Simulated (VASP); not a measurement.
## ZnS: single point with HSE06

The system is ZnS.

```
CELL_PARAMETERS angstrom
-0.08528 2.68963 2.68963
2.68963 -0.08528 2.68963
2.68963 2.68963 -0.08528
ATOMIC_POSITIONS crystal
Zn 0.99742 0.99742 0.99742
S 0.25258 0.25258 0.25258
```

This cell differs from its parent crystal: epitaxial 111 strain +3.0%.

- Program: VASP 6.6.1
- Task: single point
- Functional: HSE06
- Potentials or basis: VASP PAW PBE potentials, release 64 (Zn, S)
- Cutoff: 520 eV
- k mesh: 6 × 6 × 6
- Occupations: gaussian, width 0.01 eV
- Spin: no spin polarisation

```yaml
Pressure: -1.5 GPa
Largest_force: 0.012 eV/Å
Band_gap_on_the_k_mesh: 2.99 eV
```

Forces in eV/Å, atoms in the order of the input:
```
Zn  -0.007 -0.007 -0.007
S    0.007  0.007  0.007
```

Stress tensor (GPa, compression positive):
```
-1.47  1.46  1.46
 1.46 -1.47  1.46
 1.46  1.46 -1.47
```

Levels at points of the mesh, in eV from the valence-band top:
| k point | band 7 | band 8 | band 9 | band 10 | band 11 | band 12 |
| --- | --- | --- | --- | --- | --- | --- |
| (0.00, 0.00, 0.00) | -0.22 | -0.22 | 0.00 | 2.99 | 7.35 | 7.35 |
| (0.50, 0.00, 0.00) | -5.54 | -1.03 | -0.86 | 4.43 | 8.04 | 8.25 |
| (0.50, 0.50, 0.00) | -4.97 | -2.52 | -2.19 | 4.22 | 5.19 | 12.01 |
| (0.50, 0.50, 0.50) | -5.42 | -1.17 | -1.17 | 3.98 | 7.77 | 7.77 |

Wall time 100 min on 1 thread of Intel(R) Xeon(R) Platinum 8488C (Sapphire Rapids), on a shared host, peak memory 0.29 GiB.

Caveat: the cell differs from its parent crystal (epitaxial 111 strain +3.0%); the PAW data sets were made with another functional, which shifts forces and pressure a little.
